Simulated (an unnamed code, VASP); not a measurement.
# PbS in VASP and in the unnamed code

```
Pb S
1.0
     0.02362    2.94598    2.92237
     2.94598    0.02362    2.92237
     2.96960    2.96960    0.00000
Pb S
1 1
Direct
  0.00000 0.00000 0.00000
  0.50000 0.50000 0.50000
```

Change from the starting cell: strained cell.

Alike in both runs: task relaxation of the atoms; functional PBEsol; k mesh 10 × 10 × 10; occupations gaussian, width 0.01 eV; no spin polarisation.

|  | VASP | unnamed code |
| --- | --- | --- |
| version | VASP 6.6.1 | unnamed code |
| potentials or method | VASP PAW PBE potentials, release 64 (Pb_d, S) | scalar-relativistic, plane waves, PAW |
| plane-wave cutoff (eV) | 450 | 420 |
| valence electrons in the cell | 20 | 20 |

VASP gave:

```
gap on the k mesh at the Fermi level, each at its own relaxed structure (eV) : 0.06
```

Q: Estimate the unnamed code's values.

A: gap on the k mesh at the Fermi level, each at its own relaxed structure (eV): 0.07.

VASP's potentials were made for PBE, not for PBEsol, and the unnamed code warns of the same on its side. The unnamed code's warnings: stress scf threshold loose.

Neither program's run includes spin-orbit coupling. Noted on VASP's run: the relaxation stopped at its first step, so nothing moved.

Cost of the runs:

- unnamed code: 1.9 s of wall time on 4 threads of an Intel Xeon Platinum 8488C (Sapphire Rapids), started by `dft run input.yaml --threads 4 --pin off --max-ram 10240MiB --backend cpu --events-out ev --progress --plain --runs-dir out`.

Each time is that of a single run on a host shared with other jobs, which can slow it. The unnamed code's time covers its whole relaxation. The unnamed code was a development build. These times show the scale of the cost.
